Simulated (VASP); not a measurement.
# In3Sb (Im-3m) in VASP: single point with PBE

Aim: the single point of In3Sb with PBE.

Program: VASP 6.6.1. These are calculated values, not measurements. Logs are shortened: lines on timing, memory, paths and dates and some standing lists are left out, and cuts for length are marked.

**1. The cell of the first run**

It takes space group Im-3m (No. 229, cubic). The conventional cell has a = 6.592 Å, b = 6.592 Å, c = 6.592 Å, α = 90.00°, β = 90.00°, γ = 90.00°. In (site symmetry 4/mmm) has 4 In at 3.30 Å and 2 Sb at 3.30 Å within 4.3 Å. Sb (site symmetry m-3m) has 6 In at 3.30 Å within 4.3 Å.

**2. Single point, PBE**

The input, INCAR:

```
ALGO = Normal
EDIFF = 1E-6
ENCUT = 520
GGA = PE
ISIF = 2
ISMEAR = 0
LASPH = True
LCHARG = False
LREAL = False
LWAVE = False
NBANDS = 30
NELM = 100
PREC = Accurate
SIGMA = 0.1
```

The input, KPOINTS:

```
k-points
0
Gamma
  4 4 4
```

The input, POSCAR:

```
In3Sb
1.0
   -3.2958343300      3.2958343300      3.2958343300
    3.2958343300     -3.2958343300      3.2958343300
    3.2958343300      3.2958343300     -3.2958343300
In Sb
3 1
Direct
    0.0000000000      0.5000000000      0.5000000000
    0.5000000000      0.0000000000      0.5000000000
    0.5000000000      0.5000000000      0.0000000000
    0.0000000000      0.0000000000      0.0000000000
```

Potentials or basis: VASP PAW PBE potentials, release 64 (In_d, Sb).

On the command line:

```console
cat potpaw_PBE.64/In_d/POTCAR potpaw_PBE.64/Sb/POTCAR > POTCAR
mpirun -np 1 vasp_std > vasp.out
```

OUTCAR:

```text
EDIFF = 1E-6
   ENCUT = 520
   GGA = PE
   ISIF = 2
   ISMEAR = 0
   LASPH = True
   LREAL = False
   NELM = 100
   PREC = Accurate

 ion  position               nearest neighbor table
   1  0.000  0.500  0.500-   2 3.30   3 3.30   4 3.30   4 3.30   3 3.30   2 3.30
   2  0.500  0.000  0.500-   1 3.30   3 3.30   4 3.30   3 3.30   4 3.30   1 3.30
   3  0.500  0.500  0.000-   1 3.30   2 3.30   4 3.30   2 3.30   1 3.30   4 3.30
   4  0.000  0.000  0.000-   1 3.30   2 3.30   3 3.30   1 3.30   2 3.30   3 3.30

  LATTYP: Found a body centered cubic cell.
 ALAT       =     6.5916686600

  Lattice vectors:

 A1 = (  -3.2958343300,   3.2958343300,   3.2958343300)
 A2 = (   3.2958343300,  -3.2958343300,   3.2958343300)
 A3 = (   3.2958343300,   3.2958343300,  -3.2958343300)

Analysis of symmetry for initial positions (statically):
=====================================================================
 Subroutine PRICEL returns:
 Original cell was already a primitive cell.

 Routine SETGRP: Setting up the symmetry group for a
 body centered cubic supercell.

 Subroutine GETGRP returns: Found 48 space group operations
 (whereof 48 operations were pure point group operations)
 out of a pool of 48 trial point group operations.

The static configuration has the point symmetry O_h .

Analysis of symmetry for dynamics (positions and initial velocities):
=====================================================================
 Subroutine PRICEL returns:
 Original cell was already a primitive cell.

 Routine SETGRP: Setting up the symmetry group for a
 body centered cubic supercell.

 Subroutine GETGRP returns: Found 48 space group operations
 (whereof 48 operations were pure point group operations)
 out of a pool of 48 trial point group operations.

The dynamic configuration has the point symmetry O_h .

 Subroutine INISYM returns: Found 48 space group operations
 (whereof 48 operations are pure point group operations),
 and found     1 'primitive' translations

----------------------------------------------------------------------------------------

                                     Primitive cell

  volume of cell :     143.2043

  direct lattice vectors                    reciprocal lattice vectors
    -3.295834330  3.295834330  3.295834330     0.000000000  0.151706655  0.151706655
     3.295834330 -3.295834330  3.295834330     0.151706655  0.000000000  0.151706655
     3.295834330  3.295834330 -3.295834330     0.151706655  0.151706655  0.000000000

  length of vectors
     5.708552513  5.708552513  5.708552513     0.214545608  0.214545608  0.214545608

  position of ions in fractional coordinates (direct lattice)
     0.000000000  0.500000000  0.500000000
     0.500000000  0.000000000  0.500000000
     0.500000000  0.500000000  0.000000000
     0.000000000  0.000000000  0.000000000

  ion indices of the primitive-cell ions
   primitive index   ion index
                 1           1
                 2           2
                 3           3
                 4           4

----------------------------------------------------------------------------------------

 KPOINTS: k-points

Automatic generation of k-mesh.
 Grid dimensions read from file:
 generate k-points for:    4    4    4

 Generating k-lattice:

  Cartesian coordinates                     Fractional coordinates (reciprocal lattice)
     0.000000000  0.037926664  0.037926664     0.250000000  0.000000000  0.000000000
     0.037926664  0.000000000  0.037926664     0.000000000  0.250000000  0.000000000
     0.037926664  0.037926664  0.000000000     0.000000000  0.000000000  0.250000000

  Length of vectors
     0.053636402  0.053636402  0.053636402

  Shift w.r.t. Gamma in fractional coordinates (k-lattice)
     0.000000000  0.000000000  0.000000000

 Subroutine IBZKPT returns following result:
 ===========================================

 Found      8 irreducible k-points:

 Following reciprocal coordinates:
            Coordinates               Weight
  0.000000  0.000000  0.000000      1.000000
  0.250000  0.000000  0.000000     12.000000
  0.500000  0.000000  0.000000      6.000000
  0.250000  0.250000  0.000000     24.000000
  0.250000  0.250000  0.250000      2.000000
 -0.250000  0.250000  0.250000      6.000000
  0.500000  0.500000  0.250000     12.000000
  0.500000  0.500000  0.500000      1.000000
   k-points           NKPTS =      8   k-points in BZ     NKDIM =      8   number of bands    NBANDS=     30
   number of dos      NEDOS =    301   number of ions     NIONS =      4
   total plane-waves  NPLWV =  74088
   dimension x,y,z NGX =    42 NGY =   42 NGZ =   42
   dimension x,y,z NGXF=    84 NGYF=   84 NGZF=   84
   ions per type =               3   1
   NGX,Y,Z   is equivalent  to a cutoff of  12.23, 12.23, 12.23 a.u.
   NGXF,Y,Z  is equivalent  to a cutoff of  24.46, 24.46, 24.46 a.u.
 SYSTEM =  unknown system
   PREC   = accura    normal or accurate (medium, high low for compatibility)
   ISTART =      0    job   : 0-new  1-cont  2-samecut
   ICHARG =      2    charge: 1-file 2-atom 10-const
   ISPIN  =      1    spin polarized calculation?
   LNONCOLLINEAR =      F non collinear calculations
   LSORBIT =      F    spin-orbit coupling
   LASPH  =      T    aspherical Exc in radial PAW
   ENCUT  =  520.0 eV  38.22 Ry    6.18 a.u.  10.61 10.61 10.61*2*pi/ulx,y,z
   NELM   =    100;   NELMIN=  2; NELMDL= -5     # of ELM steps
   EDIFF  = 0.1E-05   stopping-criterion for ELM
   LREAL  =      F    real-space projection
   EDIFFG = 0.1E-04   stopping-criterion for IOM
   NSW    =      0    number of steps for IOM
   IBRION =     -1    ionic relax: 0-MD 1-quasi-New 2-CG
   NFREE  =      0    steps in history (QN), initial steepest desc. (CG)
   ISIF   =      2    stress and relaxation
   ISYM   =      2    0-nonsym 1-usesym 2-fastsym
   POTIM  = 0.5000    time-step for ionic-motion
   TEBEG  =    0.0;   TEEND  =   0.0 temperature during run
   PSTRESS=    0.0 pullay stress
   NELECT =      44.0000    total number of electrons
   NUPDOWN=      -1.0000    fix difference up-down
   EMIN   =  10.00;   EMAX   =-10.00  energy-range for DOS
   EFERMI =   0.00;   METHOD = LEGACY
   ISMEAR =     0;   SIGMA  =   0.10  broadening in eV -4-tet -1-fermi 0-gaus
   EFERMI_NEDOS =   21; number of points for ismear=-14 and -15
   IALGO  =     38    algorithm
   IMIX   =      4    mixing-type and parameters
     AMIX     =   0.40;   BMIX     =  1.00
     AMIX_MAG =   1.60;   BMIX_MAG =  1.00
  volume/ion in A,a.u.               =      35.80       241.60
  Fermi-wavevector in a.u.,A,eV,Ry     =   1.104690  2.087561 16.603728  1.220340
  Thomas-Fermi vector in A             =   2.241166
   LORBIT       =      0    0 simple, 1 ext, 2 COOP (PROOUT), +10 PAW based schemes
   GGA     = PE    functional components
   LHFCALC =     F    Hartree Fock is set to
   AEXX    =    0.0000 exact exchange contribution
   IVDW    =     0    specifies the selected vdW correction
   LEPSILON=     F    determine dielectric tensor
   LRPA    =     F    only Hartree local field effects (RPA)
 non-spin polarized calculation
 Gauss-broadening in eV      SIGMA  =   0.10
  energy-cutoff  :      520.00
  volume of cell :      143.20
 maximum number of plane-waves:      3925
   NGX = 21   NGY = 21   NGZ = 21

 number of electron      44.0000018 magnetization

 Free energy of the ion-electron system (eV)
  ---------------------------------------------------
  ext. energy  EPLUGINS =         0.00000000
  ---------------------------------------------------
  free energy    TOTEN  =       -11.16670413 eV

  energy without entropy =      -11.14684297  energy(sigma->0) =      -11.15677355

 E-fermi :   4.7167     XC(G=0):  -8.7805

 val. band max:        4.6407307475   @ k =   0.5000   0.5000   0.2500
 cond. band min:       4.7379136094   @ k =  -0.2500   0.2500   0.2500
 fundamental gap:      0.0971828619
 Fermi energy:         4.7166982582

 k-point     1 :       0.0000    0.0000    0.0000
  band No.  band energies     occupation
      1     -10.1246      2.00000
      2     -10.1246      2.00000
      3     -10.0104      2.00000
      4      -9.9960      2.00000
      5      -9.9960      2.00000
      6      -9.9960      2.00000
[... 22 lines left out ...]
     29       9.8150      0.00000
     30       9.8151      0.00000

 k-point     2 :       0.2500    0.0000    0.0000
  band No.  band energies     occupation
      1     -10.1094      2.00000
      2     -10.0686      2.00000
      3      -9.9844      2.00000
      4      -9.9817      2.00000
      5      -9.9787      2.00000
      6      -9.9671      2.00000
[... 22 lines left out ...]
     29       9.1734      0.00000
     30       9.8467      0.00000

 k-point     3 :       0.5000    0.0000    0.0000
  band No.  band energies     occupation
      1     -10.0955      2.00000
      2      -9.9631      2.00000
      3      -9.9551      2.00000
      4      -9.9385      2.00000
      5      -9.9265      2.00000
      6      -9.9151      2.00000
[... 22 lines left out ...]
     29       8.7349      0.00000
     30      10.2653      0.00000

 k-point     4 :       0.2500    0.2500    0.0000
  band No.  band energies     occupation
      1     -10.0741      2.00000
      2     -10.0088      2.00000
      3      -9.9620      2.00000
      4      -9.9422      2.00000
      5      -9.9411      2.00000
      6      -9.9234      2.00000
[... 22 lines left out ...]
     29       8.8844      0.00000
     30      10.5022      0.00000

 k-point     5 :       0.2500    0.2500    0.2500
  band No.  band energies     occupation
      1      -9.9399      2.00000
      2      -9.9399      2.00000
      3      -9.9399      2.00000
      4      -9.9130      2.00000
      5      -9.9118      2.00000
      6      -9.9118      2.00000
[... 22 lines left out ...]
     29       7.6688      0.00000
     30       7.6688      0.00000

 k-point     6 :      -0.2500    0.2500    0.2500
  band No.  band energies     occupation
      1     -10.1296      2.00000
      2     -10.0449      2.00000
      3      -9.9889      2.00000
      4      -9.9596      2.00000
      5      -9.9596      2.00000
      6      -9.9317      2.00000
[... 22 lines left out ...]
     29      10.2578      0.00000
     30      10.2578      0.00000

 k-point     7 :       0.5000    0.5000    0.2500
  band No.  band energies     occupation
      1     -10.1278      2.00000
      2     -10.0125      2.00000
      3      -9.9912      2.00000
      4      -9.9734      2.00000
      5      -9.9699      2.00000
      6      -9.9560      2.00000
[... 22 lines left out ...]
     29      10.6123      0.00000
     30      10.9647      0.00000

 k-point     8 :       0.5000    0.5000    0.5000
  band No.  band energies     occupation
      1     -10.1642      2.00000
      2     -10.0252      2.00000
      3     -10.0252      2.00000
      4      -9.9819      2.00000
      5      -9.9819      2.00000
      6      -9.9819      2.00000
[... 22 lines left out ...]
     29      11.0957      0.00000
     30      11.0957      0.00000

------------------------ aborting loop because EDIFF is reached ----------------------------------------

  FORCE on cell =-STRESS in cart. coord.  units (eV):
  Direction    XX          YY          ZZ          XY          YZ          ZX
  --------------------------------------------------------------------------------------
  -------------------------------------------------------------------------------------
  Total       -4.0123085     -4.0123085     -4.0123085      0.0000000      0.0000000     -0.0000000
  in kB      -44.8899158    -44.8899158    -44.8899158      0.0000000      0.0000000     -0.0000000
  external PRESSURE =     -44.8899158 kB  Pullay stress =       0.0000000 kB

 VOLUME and BASIS-vectors are now :
 -----------------------------------------------------------------------------
  energy-cutoff  :      520.00
  volume of cell :      143.20
      direct lattice vectors                 reciprocal lattice vectors
    -3.295834330  3.295834330  3.295834330     0.000000000  0.151706655  0.151706655
     3.295834330 -3.295834330  3.295834330     0.151706655  0.000000000  0.151706655
     3.295834330  3.295834330 -3.295834330     0.151706655  0.151706655  0.000000000

 POSITION                                       TOTAL-FORCE (eV/Angst)
 -----------------------------------------------------------------------------------
      3.29583      0.00000      0.00000        -0.000000      0.000000     -0.000000
      0.00000      3.29583      0.00000        -0.000000     -0.000000     -0.000000
      0.00000      0.00000      3.29583         0.000000      0.000000      0.000000
      0.00000      0.00000      0.00000         0.000000     -0.000000      0.000000
 -----------------------------------------------------------------------------------
    total drift:                               -0.000000     -0.000000      0.000000

  FREE ENERGIE OF THE ION-ELECTRON SYSTEM (eV)
  ---------------------------------------------------
  free  energy   TOTEN  =       -11.1667041260 eV

  energy  without entropy=      -11.1468429673  energy(sigma->0) =      -11.15677355
```

Wall time 27 s (1 thread of AMD EPYC 7R13 (Zen 3), shared host); peak memory 0.22 GiB.

What came out:

| Quantity | Value |
| --- | --- |
| Free energy | -11.1667 eV |
| Pressure | -4.5 GPa |
| Band gap on the k mesh | zero (band 22 reaches 5.03 eV, above the bottom of band 23 at 3.88 eV) |

Caveat: spin-orbit coupling is left out, which moves the levels of the heavy elements.
